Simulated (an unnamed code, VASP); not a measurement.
Two plane-wave programs on I

INCAR

```
SYSTEM = I
PREC     = Accurate       ! precision mode
ENCUT    = 600            ! plane-wave cutoff, eV
EDIFF    = 1E-6           ! SCF threshold, eV
ISMEAR   = -1             ! smearing method
SIGMA    = 0.05           ! smearing width, eV
LREAL    = .FALSE.        ! projectors in reciprocal space
LASPH    = .TRUE.         ! aspherical terms in the spheres
NELM     = 60             ! most SCF steps
ALGO     = Normal         ! electronic algorithm
ISIF     = 3              ! what is computed and relaxed
LWAVE    = .FALSE.        ! write WAVECAR
LCHARG   = .FALSE.        ! write CHGCAR
GGA      = RE             ! functional
IBRION   = 2              ! ionic algorithm
NSW      = 60             ! ionic steps
EDIFFG   = -0.01          ! ionic threshold
```

KPOINTS

```
Automatic mesh
0
G
  7 7 3
  0 0 0
```

The input POSCAR:

```
I
1.0
    3.6350350000     -2.3950200000      0.0000000000
    3.6350350000      2.3950200000      0.0000000000
    0.0000000000      0.0000000000      9.7934400000
I
4
Direct
    0.6493000000      0.3507000000      0.3844000000
    0.1493000000      0.8507000000      0.1156000000
    0.3507000000      0.6493000000      0.6156000000
    0.8507000000      0.1493000000      0.8844000000
```

The input input.yaml:

```yaml
crystal:
  lattice:
    - [3.635035, -2.39502, 0.0]
    - [3.635035, 2.39502, 0.0]
    - [0.0, 0.0, 9.79344]
  atoms:
    - { symbol: I, position: [0.6493, 0.3507, 0.3844] }
    - { symbol: I, position: [0.1493, 0.8507, 0.1156] }
    - { symbol: I, position: [0.3507, 0.6493, 0.6156] }
    - { symbol: I, position: [0.8507, 0.1493, 0.8844] }
hamiltonian:
  xc: revpbe
  pseudopotentials: { kind: paw }
kpoints:
  mp_grid: { grid: [7, 7, 3] }
scf:
  occupations: { method: fermi_dirac, width: 0.05 }
output:
  forces: true
  stress: true
relax:
  f_tol: 0.01
  max_steps: 40
  cell: { stress_tol: 0.05 }
```

Alike in both runs: task relaxation of cell and atoms; functional revPBE; k mesh 7 × 7 × 3; occupations fermi-dirac, width 0.05 eV; no spin polarisation.

|  | VASP | unnamed code |
| --- | --- | --- |
| version | VASP 6.6.1 | unnamed code |
| potentials or method | VASP PAW PBE potentials, release 64 (I) | unnamed-code PAW |
| plane-wave cutoff (eV) | 600 | 420 |
| valence electrons in the cell | 28 | 68 |

|  | VASP | unnamed code | unnamed code less VASP |
| --- | --- | --- | --- |
| relaxed volume (Å³/atom) | 72.14 | 72.09 | -0.049 |
| relaxed length of the cell vector where the two differ most in proportion (Å) | 9.895 | 9.917 | +0.0223 |

VASP's potentials were made for PBE, not for revPBE. VASP's potentials hold 28 valence electrons a cell and the unnamed code's 68, so a difference there can come from the potentials and not from the codes.

Spin-orbit coupling is off throughout. Noted on VASP's run: the volume moved by over 15 %. Noted on the unnamed code's run: the volume moved by over 15 %; odd divisions of the mesh miss points on the zone boundary, where band edges often lie, so the gap on the mesh can be too wide; the plane-wave basis is chosen anew once the cell has moved, so the energies of steps on either side of that aren't comparable.

Run times:

|  | VASP | unnamed code |
| --- | --- | --- |
| wall time | not given | 61 s |
| run on | 1 core | 2 threads |
| processor | Intel Xeon 6975P-C (Granite Rapids) | AMD EPYC 9R45 (Zen 5) |
| launch command | `mpirun -np 1 vasp_std > vasp.out` | `dft run input.yaml --threads 2 --pin off --max-ram 5632MiB --backend cpu --events-out ev --progress --plain --runs-dir out` |

Each time is that of a single run on a host shared with other jobs, which can slow it. The unnamed code's time covers its whole relaxation, of 25 steps. The unnamed code was a development build. These times show the scale of the cost.
